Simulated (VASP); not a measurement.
# Cs (Fm-3m) in VASP: a series of runs

Cs is run at these levels: PBE; tasks: single point.

All numbers are computed with VASP 6.6.1; they aren't measurements. Logs are shortened: lines on timing, memory, paths and dates and some standing lists are left out, and cuts for length are marked.

**1. The cell of the first run**

It takes space group Fm-3m (No. 225, cubic). The conventional cell has a = 6.203 Å, b = 6.203 Å, c = 6.203 Å, α = 90.00°, β = 90.00°, γ = 90.00°. Cs (site symmetry m-3m) has 12 Cs at 4.39 Å within 5.8 Å.

This isn't the form of Cs at room conditions, which is bcc.

**2. Single point, PBE (59.67 Å³/atom)**

The input, INCAR:

```
SYSTEM = Cs
ALGO     = Normal         ! electronic algorithm
EDIFF    = 1E-7           ! SCF threshold, eV
ENCUT    = 520            ! plane-wave cutoff, eV
GGA      = PE             ! functional
ISIF     = 2              ! what is computed and relaxed
ISMEAR   = -1             ! smearing method
LASPH    = .TRUE.         ! aspherical terms in the spheres
LCHARG   = .TRUE.         ! write CHGCAR
LELF     = .TRUE.         ! ELF
LREAL    = .FALSE.        ! projectors in reciprocal space
LVHAR    = .TRUE.       
LWAVE    = .FALSE.        ! write WAVECAR
NBANDS   = 10             ! bands
NELM     = 100            ! most SCF steps
PREC     = Accurate       ! precision mode
SIGMA    = 0.08           ! smearing width, eV
```

The input, KPOINTS:

```
k-points
0
G
  11 11 11
  0 0 0
```

The input, POSCAR:

```
Cs
1.0
    0.0000000000      3.1015789390      3.1015789390
    3.1015789390      0.0000000000      3.1015789390
    3.1015789390      3.1015789390      0.0000000000
Cs
1
Direct
    0.0000000000      0.0000000000      0.0000000000
```

Potentials or basis: VASP PAW PBE potentials, release 64 (Cs_sv).

Started as:

```bash
cat potpaw_PBE.64/Cs_sv/POTCAR > POTCAR
mpirun -np 1 vasp_std > vasp.out
```

OUTCAR:

```text
SYSTEM = Cs
   EDIFF = 1E-7
   ENCUT = 520
   GGA = PE
   ISIF = 2
   ISMEAR = -1
   LASPH = .TRUE.
   LREAL = .FALSE.
   NELM = 100
   PREC = Accurate

 ion  position               nearest neighbor table
   1  0.000  0.000  0.000-

  LATTYP: Found a face centered cubic cell.
 ALAT       =     6.2031578780

  Lattice vectors:

 A1 = (   0.0000000000,   3.1015789390,   3.1015789390)
 A2 = (   3.1015789390,   0.0000000000,   3.1015789390)
 A3 = (   3.1015789390,   3.1015789390,   0.0000000000)

Analysis of symmetry for initial positions (statically):
=====================================================================
 Subroutine PRICEL returns:
 Original cell was already a primitive cell.

 Routine SETGRP: Setting up the symmetry group for a
 face centered cubic supercell.

 Subroutine GETGRP returns: Found 48 space group operations
 (whereof 48 operations were pure point group operations)
 out of a pool of 48 trial point group operations.

The static configuration has the point symmetry O_h .

Analysis of symmetry for dynamics (positions and initial velocities):
=====================================================================
 Subroutine PRICEL returns:
 Original cell was already a primitive cell.

 Routine SETGRP: Setting up the symmetry group for a
 face centered cubic supercell.

 Subroutine GETGRP returns: Found 48 space group operations
 (whereof 48 operations were pure point group operations)
 out of a pool of 48 trial point group operations.

The dynamic configuration has the point symmetry O_h .

 Subroutine INISYM returns: Found 48 space group operations
 (whereof 48 operations are pure point group operations),
 and found     1 'primitive' translations

----------------------------------------------------------------------------------------

                                     Primitive cell

  volume of cell :      59.6731

  direct lattice vectors                    reciprocal lattice vectors
     0.000000000  3.101578939  3.101578939    -0.161208214  0.161208214  0.161208214
     3.101578939  0.000000000  3.101578939     0.161208214 -0.161208214  0.161208214
     3.101578939  3.101578939  0.000000000     0.161208214  0.161208214 -0.161208214

  length of vectors
     4.386295000  4.386295000  4.386295000     0.279220816  0.279220816  0.279220816

  position of ions in fractional coordinates (direct lattice)
     0.000000000  0.000000000  0.000000000

  ion indices of the primitive-cell ions
   primitive index   ion index
                 1           1

----------------------------------------------------------------------------------------

 KPOINTS: k-points

Automatic generation of k-mesh.
 Grid dimensions read from file:
 generate k-points for:   11   11   11

 Generating k-lattice:

  Cartesian coordinates                     Fractional coordinates (reciprocal lattice)
    -0.014655292  0.014655292  0.014655292     0.090909091  0.000000000  0.000000000
     0.014655292 -0.014655292  0.014655292     0.000000000  0.090909091  0.000000000
     0.014655292  0.014655292 -0.014655292     0.000000000  0.000000000  0.090909091

  Length of vectors
     0.025383711  0.025383711  0.025383711

  Shift w.r.t. Gamma in fractional coordinates (k-lattice)
     0.000000000  0.000000000  0.000000000

 Subroutine IBZKPT returns following result:
 ===========================================

 Found     56 irreducible k-points:

 Following reciprocal coordinates:
            Coordinates               Weight
  0.000000  0.000000  0.000000      1.000000
  0.090909  0.000000  0.000000      8.000000
  0.181818  0.000000  0.000000      8.000000
  0.272727  0.000000  0.000000      8.000000
  0.363636  0.000000  0.000000      8.000000
  0.454545  0.000000  0.000000      8.000000
[... 16 lines left out ...]
 -0.272727  0.181818  0.000000     24.000000
 -0.181818  0.181818  0.000000     12.000000
 [... further k-points ...]
   k-points           NKPTS =     56   k-points in BZ     NKDIM =     56   number of bands    NBANDS=     10
   number of dos      NEDOS =    301   number of ions     NIONS =      1
   total plane-waves  NPLWV =  46656
   dimension x,y,z NGX =    36 NGY =   36 NGZ =   36
   dimension x,y,z NGXF=    72 NGYF=   72 NGZF=   72
   ions per type =               1
   NGX,Y,Z   is equivalent  to a cutoff of  13.64, 13.64, 13.64 a.u.
   NGXF,Y,Z  is equivalent  to a cutoff of  27.29, 27.29, 27.29 a.u.
 SYSTEM =  Cs
   PREC   = accura    normal or accurate (medium, high low for compatibility)
   ISTART =      0    job   : 0-new  1-cont  2-samecut
   ICHARG =      2    charge: 1-file 2-atom 10-const
   ISPIN  =      1    spin polarized calculation?
   LNONCOLLINEAR =      F non collinear calculations
   LSORBIT =      F    spin-orbit coupling
   LASPH  =      T    aspherical Exc in radial PAW
   ENCUT  =  520.0 eV  38.22 Ry    6.18 a.u.   8.16  8.16  8.16*2*pi/ulx,y,z
   NELM   =    100;   NELMIN=  2; NELMDL= -5     # of ELM steps
   EDIFF  = 0.1E-06   stopping-criterion for ELM
   LREAL  =      F    real-space projection
   EDIFFG = 0.1E-05   stopping-criterion for IOM
   NSW    =      0    number of steps for IOM
   IBRION =     -1    ionic relax: 0-MD 1-quasi-New 2-CG
   NFREE  =      0    steps in history (QN), initial steepest desc. (CG)
   ISIF   =      2    stress and relaxation
   ISYM   =      2    0-nonsym 1-usesym 2-fastsym
   POTIM  = 0.5000    time-step for ionic-motion
   TEBEG  =    0.0;   TEEND  =   0.0 temperature during run
   PSTRESS=    0.0 pullay stress
   NELECT =       9.0000    total number of electrons
   NUPDOWN=      -1.0000    fix difference up-down
   EMIN   =  10.00;   EMAX   =-10.00  energy-range for DOS
   EFERMI =   0.00;   METHOD = LEGACY
   ISMEAR =    -1;   SIGMA  =   0.08  broadening in eV -4-tet -1-fermi 0-gaus
   EFERMI_NEDOS =   21; number of points for ismear=-14 and -15
   IALGO  =     38    algorithm
   IMIX   =      4    mixing-type and parameters
     AMIX     =   0.40;   BMIX     =  1.00
     AMIX_MAG =   1.60;   BMIX_MAG =  1.00
  volume/ion in A,a.u.               =      59.67       402.69
  Fermi-wavevector in a.u.,A,eV,Ry     =   0.871424  1.646753 10.331988  0.759380
  Thomas-Fermi vector in A             =   1.990530
   LORBIT       =      0    0 simple, 1 ext, 2 COOP (PROOUT), +10 PAW based schemes
   GGA     = PE    functional components
   LHFCALC =     F    Hartree Fock is set to
   AEXX    =    0.0000 exact exchange contribution
   IVDW    =     0    specifies the selected vdW correction
   LEPSILON=     F    determine dielectric tensor
   LRPA    =     F    only Hartree local field effects (RPA)
 non-spin polarized calculation
  energy-cutoff  :      520.00
  volume of cell :       59.67
 maximum number of plane-waves:      1639
 NGX is ok and might be reduce to    36

 number of electron       9.0000000 magnetization

 Free energy of the ion-electron system (eV)
  ---------------------------------------------------
  ext. energy  EPLUGINS =         0.00000000
  ---------------------------------------------------
  free energy    TOTEN  =        -0.46070839 eV

  energy without entropy =       -0.42768613  energy(sigma->0) =       -0.44419726

 E-fermi :   2.7064     XC(G=0):  -7.3873

 val. band max:        2.6741252467   @ k =   0.4545   0.1818   0.0909
 cond. band min:       2.7081439035   @ k =   0.4545   0.2727   0.0000
 fundamental gap:      0.0340186568
 Fermi energy:         2.7063672626

 k-point     1 :       0.0000    0.0000    0.0000
  band No.  band energies     occupation
      1     -21.0675      2.00000
      2      -7.4342      2.00000
      3      -7.4342      2.00000
      4      -7.4342      2.00000
      5       0.5646      2.00000
      6       5.4671      0.00000
      7       5.4671      0.00000
      8       5.4671      0.00000
      9       7.4575      0.00000
     10       7.4575      0.00000

 k-point     2 :       0.0909    0.0000    0.0000
  band No.  band energies     occupation
      1     -21.0591      2.00000
      2      -7.5258      2.00000
      3      -7.4442      2.00000
      4      -7.4442      2.00000
      5       0.7515      2.00000
      6       5.2169      0.00000
      7       5.5487      0.00000
      8       5.5487      0.00000
      9       7.2843      0.00000
     10       7.2843      0.00000

 k-point     3 :       0.1818    0.0000    0.0000
  band No.  band energies     occupation
      1     -21.0365      2.00000
      2      -7.7583      2.00000
      3      -7.4705      2.00000
      4      -7.4705      2.00000
      5       1.2412      2.00000
      6       4.7703      0.00000
      7       5.6781      0.00000
      8       5.6781      0.00000
      9       7.0907      0.00000
     10       7.0907      0.00000

 k-point     4 :       0.2727    0.0000    0.0000
  band No.  band energies     occupation
      1     -21.0066      2.00000
      2      -8.0387      2.00000
      3      -7.5045      2.00000
      4      -7.5045      2.00000
      5       1.8303      1.99996
      6       4.4960      0.00000
      7       5.5849      0.00000
      8       5.5849      0.00000
      9       7.3840      0.00000
     10       7.3840      0.00000

 k-point     5 :       0.3636    0.0000    0.0000
  band No.  band energies     occupation
      1     -20.9787      2.00000
      2      -8.2771      2.00000
      3      -7.5352      2.00000
      4      -7.5352      2.00000
      5       2.2366      1.99438
      6       4.5739      0.00000
      7       5.3647      0.00000
      8       5.3647      0.00000
      9       8.1129      0.00000
     10       8.1129      0.00000

 k-point     6 :       0.4545    0.0000    0.0000
  band No.  band energies     occupation
      1     -20.9620      2.00000
      2      -8.4116      2.00000
      3      -7.5532      2.00000
      4      -7.5532      2.00000
      5       2.3726      1.96963
      6       4.8195      0.00000
      7       5.2219      0.00000
      8       5.2219      0.00000
      9       8.6423      0.00000
     10       8.8746      0.00000
[... 183 lines left out ...]
 k-point    21 :      -0.4545    0.1818    0.0000
  band No.  band energies     occupation
      1     -20.9467      2.00000
      2      -8.3323      2.00000
      3      -7.7635      2.00000
      4      -7.6133      2.00000
      5       2.9701      0.07137
      6       3.9293      0.00000
      7       5.0139      0.00000
      8       5.7636      0.00000
      9       8.6293      0.00000
     10       8.8072      0.00000

 k-point    22 :      -0.3636    0.1818    0.0000
  band No.  band energies     occupation
      1     -20.9523      2.00000
      2      -8.2898      2.00000
      3      -7.7853      2.00000
      4      -7.5790      2.00000
      5       2.9911      0.05533
      6       4.0418      0.00000
      7       4.8274      0.00000
      8       5.7312      0.00000
      9       7.8797      0.00000
     10       9.2247      0.00000

 k-point    23 :      -0.2727    0.1818    0.0000
  band No.  band energies     occupation
      1     -20.9709      2.00000
      2      -8.1670      2.00000
      3      -7.7558      2.00000
      4      -7.5343      2.00000
      5       2.7204      0.91248
      6       4.2802      0.00000
      7       4.6009      0.00000
      8       5.8544      0.00000
      9       6.9785      0.00000
     10       9.3260      0.00000

 k-point    24 :      -0.1818    0.1818    0.0000
  band No.  band energies     occupation
      1     -20.9965      2.00000
      2      -8.0111      2.00000
      3      -7.6682      2.00000
      4      -7.4932      2.00000
      5       2.1506      1.99808
      6       4.3503      0.00000
      7       5.0246      0.00000
      8       6.1120      0.00000
      9       6.3108      0.00000
     10       8.4161      0.00000

 [... further k-points ...]

------------------------ aborting loop because EDIFF is reached ----------------------------------------

  FORCE on cell =-STRESS in cart. coord.  units (eV):
  Direction    XX          YY          ZZ          XY          YZ          ZX
  --------------------------------------------------------------------------------------
  -------------------------------------------------------------------------------------
  Total        1.2414093      1.2414093      1.2414093     -0.0000000     -0.0000000     -0.0000000
  in kB       33.3309007     33.3309007     33.3309007     -0.0000000     -0.0000000     -0.0000000
  external PRESSURE =      33.3309007 kB  Pullay stress =       0.0000000 kB

 VOLUME and BASIS-vectors are now :
 -----------------------------------------------------------------------------
  energy-cutoff  :      520.00
  volume of cell :       59.67
      direct lattice vectors                 reciprocal lattice vectors
     0.000000000  3.101578939  3.101578939    -0.161208214  0.161208214  0.161208214
     3.101578939  0.000000000  3.101578939     0.161208214 -0.161208214  0.161208214
     3.101578939  3.101578939  0.000000000     0.161208214  0.161208214 -0.161208214

 POSITION                                       TOTAL-FORCE (eV/Angst)
 -----------------------------------------------------------------------------------
      0.00000      0.00000      0.00000         0.000000     -0.000000      0.000000
 -----------------------------------------------------------------------------------
    total drift:                               -0.000000      0.000000      0.000000

  FREE ENERGIE OF THE ION-ELECTRON SYSTEM (eV)
  ---------------------------------------------------
  free  energy   TOTEN  =        -0.4607083939 eV

  energy  without entropy=       -0.4276861259  energy(sigma->0) =       -0.44419726
```

Run time: 13 s. Hardware: 1 thread of Intel Xeon 6975P-C (Granite Rapids), shared host; peak memory 0.21 GiB.

Results:

```
Free energy            : -0.4607 eV
Pressure               : 3.3 GPa
Band gap on the k mesh : zero (an odd number of electrons rules out a gap without spin polarisation)
```

Caveat: the cell stands under pressure; spin-orbit coupling is left out, which moves the levels of the heavy elements.

**3. Single point, PBE**

The input, INCAR:

```
PREC = Accurate
ENCUT = 520
EDIFF = 1E-7
ISMEAR = -1
SIGMA = 0.08
LREAL = False
LASPH = True
NELM = 100
ALGO = Normal
ISIF = 2
LWAVE = False
LCHARG = False
GGA = PE
NBANDS = 10
```

The input, KPOINTS:

```
regular mesh
0
Gamma
  11 11 11
```

The input, POSCAR:

```
Cs
1.0
    0.0000000000      3.1025335300      3.1025335300
    3.1025335300      0.0000000000      3.1025335300
    3.1025335300      3.1025335300      0.0000000000
Cs
1
Direct
    0.0000000000      0.0000000000      0.0000000000
```

Potentials or basis: VASP PAW PBE potentials, release 64 (Cs_sv).

Started as:

```bash
cat potpaw_PBE.64/Cs_sv/POTCAR > POTCAR
mpirun -np 1 vasp_std > vasp.out
```

Run time: 12 s. Hardware: 1 thread of Intel Xeon 6975P-C (Granite Rapids), shared host; peak memory 0.21 GiB.

The run converged. Its results:

* Free energy: -0.4619 eV
* Pressure: 3.3 GPa
* Band gap on the k mesh: zero (an odd number of electrons rules out a gap without spin polarisation)

Levels at points of the mesh, in eV from the Fermi level:
```
           k point  band 1  band 2  band 3  band 4  band 5  band 6  band 7  band 8  band 9  band 10
(0.00, 0.00, 0.00)  -23.77  -10.14  -10.14  -10.14   -2.14    2.76    2.76    2.76    4.75     4.75
```

Caveat: the cell stands under pressure; spin-orbit coupling is left out, which moves the levels of the heavy elements.

The gap in the log of VASP goes by the Fermi energy; the results here count the filled bands.